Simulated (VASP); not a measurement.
# ZrH4 (P6/mmm) in VASP: notebook, part 2 of 2

VASP 6.6.1.

**3. Relaxation of cell and atoms, PBE**

This run uses another cell than the first one, of 10.48 Å³/atom.

Contents of INCAR:

```
PREC = Accurate
ENCUT = 500
EDIFF = 1E-7
ISMEAR = 0
SIGMA = 0.15
LREAL = False
LASPH = True
NELM = 120
ALGO = Normal
ISIF = 3
LWAVE = False
LCHARG = False
GGA = PE
IBRION = 2
NSW = 36
EDIFFG = -0.08
GGA_COMPAT = False
NELMIN = 4
```

Contents of KPOINTS:

```
regular mesh
0
Gamma
  3 3 2
```

Contents of POSCAR:

```
ZrH4
1.0
    4.1482348000      0.0000000000      0.0000000000
   -2.0741174000      3.5924767200      0.0000000000
    0.0000000000      0.0000000000      7.0315982200
Zr H
2 8
Direct
    0.0000000000      0.0000000000      0.0000000000
    0.0000000000      0.0000000000      0.5000000000
    0.5000000000      0.0000000000      0.0000000000
    0.0000000000      0.5000000000      0.0000000000
    0.5000000000      0.5000000000      0.0000000000
    0.5000000000      0.0000000000      0.5000000000
    0.0000000000      0.5000000000      0.5000000000
    0.5000000000      0.5000000000      0.5000000000
    0.0000000000      0.0000000000      0.7759286800
    0.0000000000      0.0000000000      0.2240713200
```

Potentials or basis: VASP PAW PBE potentials, release 64 (Zr_sv, H).

On the command line:

```sh
$ cat potpaw_PBE.64/Zr_sv/POTCAR potpaw_PBE.64/H/POTCAR > POTCAR
$ mpirun -np 1 vasp_std > vasp.out
```

OUTCAR:

```text
PREC = Accurate
   ENCUT = 500
   EDIFF = 1E-7
   ISMEAR = 0
   LREAL = False
   LASPH = True
   NELM = 120
   ISIF = 3
   GGA = PE
   IBRION = 2
   NSW = 36
   EDIFFG = -0.08
   NELMIN = 4

 ion  position               nearest neighbor table
   1  0.000  0.000  0.000-   9 1.58  10 1.58   3 2.07   3 2.07   5 2.07   4 2.07   4 2.07   5 2.07
                             2 3.52   2 3.52
   2  0.000  0.000  0.500-   9 1.94  10 1.94   6 2.07   6 2.07   8 2.07   7 2.07   7 2.07   8 2.07
                             1 3.52   1 3.52
   3  0.500  0.000  0.000-   1 2.07   1 2.07
   4  0.000  0.500  0.000-   1 2.07   1 2.07
   5  0.500  0.500  0.000-   1 2.07   1 2.07
   6  0.500  0.000  0.500-   2 2.07   2 2.07
   7  0.000  0.500  0.500-   2 2.07   2 2.07
   8  0.500  0.500  0.500-   2 2.07   2 2.07
   9  0.000  0.000  0.776-   1 1.58   2 1.94
  10  0.000  0.000  0.224-   1 1.58   2 1.94
[... 191 lines left out ...]
  -------------------------------------------------------------------------------------
  Total       -3.9481523     -3.9481523     22.9221095      0.0000000     -0.0000000     -0.0000000
  in kB      -60.3661027    -60.3661028    350.4724024      0.0000000     -0.0000000     -0.0000000
  external PRESSURE =      76.5800656 kB  Pullay stress =       0.0000000 kB
[... 163 lines left out ...]
--------------------------------------- Ionic step        5  -------------------------------------------

 number of electron      32.0000002 magnetization

 Free energy of the ion-electron system (eV)
  ---------------------------------------------------
  ext. energy  EPLUGINS =         0.00000000
  ---------------------------------------------------
  free energy    TOTEN  =       -42.34484476 eV

  energy without entropy =      -42.34344894  energy(sigma->0) =      -42.34414685

 E-fermi :   2.0628     XC(G=0):  -8.2764

 val. band max:        1.7663564368   @ k =   0.3333   0.0000   0.0000
 cond. band min:       2.3541565356   @ k =   0.3333   0.0000   0.0000
 fundamental gap:      0.5878000988
 Fermi energy:         2.0628197868

 k-point     1 :       0.0000    0.0000    0.0000
  band No.  band energies     occupation
      1     -47.1037      2.00000
      2     -47.0938      2.00000
      3     -25.4776      2.00000
      4     -25.3944      2.00000
      5     -24.8680      2.00000
      6     -24.8680      2.00000
[... 176 lines left out ...]
  FREE ENERGIE OF THE ION-ELECTRON SYSTEM (eV)
  ---------------------------------------------------
  free  energy   TOTEN  =       -42.3448447589 eV

  energy  without entropy=      -42.3434489442  energy(sigma->0) =      -42.34414685

 reached required accuracy - stopping structural energy minimisation
```

OSZICAR:

```text
N       E                     dE             d eps       ncg     rms          rms(c)
DAV:   1     0.244470961514E+03    0.24447E+03   -0.15509E+04   264   0.132E+03
DAV:   2    -0.268919213428E+02   -0.27136E+03   -0.26262E+03   338   0.342E+02
DAV:   3    -0.450723905462E+02   -0.18180E+02   -0.18031E+02   458   0.755E+01
[... 64 lines left out ...]
DAV:   6    -0.423448390465E+02    0.21554E-05   -0.80217E-05   356   0.550E-02    0.242E-02
DAV:   7    -0.423448437796E+02   -0.47331E-05   -0.16411E-05   340   0.267E-02    0.407E-03
DAV:   8    -0.423448441298E+02   -0.35013E-06   -0.16586E-06   356   0.748E-03    0.210E-03
DAV:   9    -0.423448446908E+02   -0.56107E-06   -0.95191E-07   258   0.451E-03    0.759E-04
DAV:  10    -0.423448447589E+02   -0.68114E-07   -0.82295E-08   208   0.169E-03
   5 F= -.42344845E+02 E0= -.42344147E+02  d E =-.244803E+00
```

CONTCAR:

```text
ZrH4
   1.00000000000000
     4.0158350371768456    0.0000000000000000   -0.0000000000000000
    -2.0079175185884228    3.4778151617197333   -0.0000000000000000
     0.0000000000000000   -0.0000000000000000    8.0716606934874999
  Zr              H
     2     8
Direct
     0.0000000000000000    1.0000000000000000    1.0000000000000000
     0.0000000000000000    1.0000000000000000    0.5000000000000000
     0.5000000000000000    1.0000000000000000    1.0000000000000000
     0.0000000000000000    0.5000000000000000    1.0000000000000000
     0.5000000000000000    0.5000000000000000    1.0000000000000000
     0.5000000000000000    1.0000000000000000    0.5000000000000000
     0.0000000000000000    0.5000000000000000    0.5000000000000000
     0.5000000000000000    0.5000000000000000    0.5000000000000000
     0.0000000000000000    0.0000000000000000    0.7497864322387376
     0.0000000000000000    0.0000000000000000    0.2502135677612624

  0.00000000E+00  0.00000000E+00  0.00000000E+00
  0.00000000E+00  0.00000000E+00  0.00000000E+00
  0.00000000E+00  0.00000000E+00  0.00000000E+00
  0.00000000E+00  0.00000000E+00  0.00000000E+00
  0.00000000E+00  0.00000000E+00  0.00000000E+00
  0.00000000E+00  0.00000000E+00  0.00000000E+00
  0.00000000E+00  0.00000000E+00  0.00000000E+00
  0.00000000E+00  0.00000000E+00  0.00000000E+00
  0.00000000E+00  0.00000000E+00  0.00000000E+00
  0.00000000E+00  0.00000000E+00  0.00000000E+00
```

Run time: 2 min. Hardware: 1 thread of Intel Xeon (Emerald Rapids), shared host; peak memory 0.21 GiB.

What came out:

```
Free energy                           : -42.3448 eV
Relaxed volume                        : 11.27 Å³/atom
Relaxed cell                          : a = 4.016 Å, b = 4.016 Å, c = 8.072 Å, α = 90.00°, β = 90.00°, γ = 120.00°
Space group after relaxing (to 0.1 Å) : P6/mmm (No. 191)
Energy gained by relaxing             : 237.1 meV/atom
Ionic steps                           : 5
Pressure after relaxing               : 0.0 GPa
Largest force after relaxing          : 0.022 eV/Å
Band gap on the k mesh                : 0.59 eV
```

Forces on the atoms (eV/Å):
```
Zr   0.000  0.000  0.000
Zr   0.000  0.000  0.000
H    0.000  0.000  0.000
H    0.000  0.000  0.000
H    0.000  0.000  0.000
H    0.000  0.000  0.000
H    0.000  0.000  0.000
H    0.000  0.000  0.000
H    0.000  0.000  0.022
H    0.000  0.000 -0.022
```

Stress tensor (GPa, compression positive):
```
 0.10  0.00  0.00
 0.00  0.10  0.00
 0.00  0.00 -0.23
```

The path:
| step | energy change (eV) | largest force (eV/Å) | pressure (GPa) | volume (Å³) |
| --- | --- | --- | --- | --- |
| 1 | 0.0000 | 5.9510 | 7.66 | 104.79 |
| 2 | -2.0768 | 1.8996 | 0.55 | 111.98 |
| 3 | -2.1261 | 1.1975 | 0.89 | 110.81 |
| 4 | -2.3449 | 0.3591 | 0.16 | 112.09 |
| 5 | -2.3709 | 0.0221 | -0.01 | 112.73 |

Final structure:
```xyz
10
Lattice="4.0158 0.0000 0.0000 -2.0079 3.4778 0.0000 0.0000 0.0000 8.0717" Properties=species:S:1:pos:R:3 pbc="T T T"
Zr   -2.0079    3.4778    8.0717
Zr   -2.0079    3.4778    4.0358
H     0.0000    3.4778    8.0717
H    -1.0040    1.7389    8.0717
H     1.0040    1.7389    8.0717
H     0.0000    3.4778    4.0358
H    -1.0040    1.7389    4.0358
H     1.0040    1.7389    4.0358
H     0.0000    0.0000    6.0520
H     0.0000    0.0000    2.0196
```

Caveat: the k points lie up to 0.60 Å⁻¹ apart in the final cell.

The gap in the log of VASP goes by the Fermi energy; the results here count the filled bands.